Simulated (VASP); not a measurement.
Write the native input for VASP 6.6.1 that does the following.

```yaml
Task: relaxation of cell and atoms
Functional: PBE
Potentials_or_basis: VASP PAW PBE potentials, release 64 (Na_pv, Ga_d, Cl)
Cutoff: 500 eV
k_mesh: 3 × 3 × 3
Occupations: gaussian, width 0.15 eV
Spin: no spin polarisation
Dipole_correction: no
Further_INCAR_settings: ALGO = Normal; EDIFF = 1e-07; IBRION = 2; EDIFFG = -0.08; NSW = 36; ISIF = 3
```

The structure of Na2GaCl3 lies in POSCAR:

```
Na2GaCl3
1.0
   -2.7737798700      2.7737798700      5.1748411900
    2.7737798700     -2.7737798700      5.1748411900
    2.7737798700      2.7737798700     -5.1748411900
Na Ga Cl
2 1 3
Direct
    0.7500000000      0.2500000000      0.5000000000
    0.2500000000      0.7500000000      0.5000000000
    0.5000000000      0.5000000000      0.0000000000
    0.7142345800      0.7142345800      0.0000000000
    0.2857654200      0.2857654200      0.0000000000
    0.0000000000      0.0000000000      0.0000000000
```

The cell was generated, and may not be a known phase.

The input as run:

INCAR

```
SYSTEM = Na2GaCl3
PREC = Accurate
ENCUT = 500
EDIFF = 1E-7
ISMEAR = 0
SIGMA = 0.15
LREAL = .FALSE.
LASPH = .TRUE.
NELM = 120
ALGO = Normal
ISIF = 3
LWAVE = .FALSE.
LCHARG = .FALSE.
GGA = PE
IBRION = 2
NSW = 36
EDIFFG = -0.08
GGA_COMPAT = .FALSE.
NELMIN = 4
```

KPOINTS

```
Automatic mesh
0
G
  3 3 3
  0 0 0
```

Potentials or basis: VASP PAW PBE potentials, release 64 (Na_pv, Ga_d, Cl).

Launch:

```bash
$ cat potpaw_PBE.64/Na_pv/POTCAR potpaw_PBE.64/Ga_d/POTCAR potpaw_PBE.64/Cl/POTCAR > POTCAR
$ mpirun -np 1 vasp_std > vasp.out
```

Results of the run:

The relaxed volume is 31.27 Å³/atom. The relaxed cell is a = 8.115 Å, b = 8.115 Å, c = 8.115 Å, α = 143.54°, β = 143.54°, γ = 52.52° and the space group after relaxing (to 0.1 Å) is I4/mmm (No. 139). The energy gained by relaxing is 444.9 meV/atom. The ionic steps are 12, the pressure after relaxing is 0.0 GPa and the largest force after relaxing is 0.006 eV/Å. The band gap on the k mesh is 3.43 eV (least direct gap 3.44 eV).

Caveat: the k points lie up to 0.44 Å⁻¹ apart in the final cell; the volume moved by over 15 % at a fixed basis, so the end points are rough.

Wall time 6.9 min on 1 thread of Intel Xeon 8481C (shared host), peak memory 0.34 GiB.
